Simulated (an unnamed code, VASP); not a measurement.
One calculation of CaHf3, two programs

```
Ca Hf
1.0
     4.60671    0.00000    0.00000
     0.00000    4.60671    0.00000
     0.00000    0.00000    4.60671
Ca Hf
1 3
Direct
  0.00000 0.00000 0.00000
  0.00000 0.50000 0.50000
  0.50000 0.00000 0.50000
  0.50000 0.50000 0.00000
```

Change from the starting cell: species swapped into the DyGa3 type (Pm-3m, No. 221).

Alike in both runs: task relaxation of cell and atoms; functional PBE; k mesh 10 × 10 × 10; occupations gaussian, width 0.1 eV; no spin polarisation.

|  | VASP | unnamed code |
| --- | --- | --- |
| version | VASP 6.6.1 | unnamed code |
| potentials or method | VASP PAW PBE potentials, release 64 (Ca_sv, Hf_pv) | scalar-relativistic, plane waves, PAW |
| plane-wave cutoff (eV) | 600 | 420 |
| valence electrons in the cell | 40 | 88 |

The unnamed code gave:

* gap on the k mesh at the Fermi level, each at its own relaxed structure (eV): none
* relaxed volume (Å³/atom): 24.47
* relaxed length of the cell vector where the two differ most in proportion (Å): 4.609

Estimate VASP's values.

gap on the k mesh at the Fermi level, each at its own relaxed structure (eV): none; relaxed volume (Å³/atom): 24.38; relaxed length of the cell vector where the two differ most in proportion (Å): 4.603.

A gap of «none» marks a metal or a gap that the smearing closes. VASP's potentials hold 40 valence electrons a cell and the unnamed code's 88, so a difference there can come from the potentials and not from the codes.

Neither program's run includes spin-orbit coupling.

How long it took:

|  | VASP | unnamed code |
| --- | --- | --- |
| wall time | not given | 39 s |
| run on | 1 core | 1 thread |
| processor | virtual AMD Turin | Intel Xeon at 2.8 GHz (Skylake/Cascade Lake) |
| launch command | `mpirun -np 1 vasp_std > vasp.out` | `dft run input.yaml --threads 1 --pin off --max-ram 2560MiB --backend cpu --events-out ev --progress --plain --runs-dir out` |

Each run was timed once on a shared host, so it is rough. The unnamed code's time covers its whole relaxation, of 3 steps. The unnamed code was a development build.
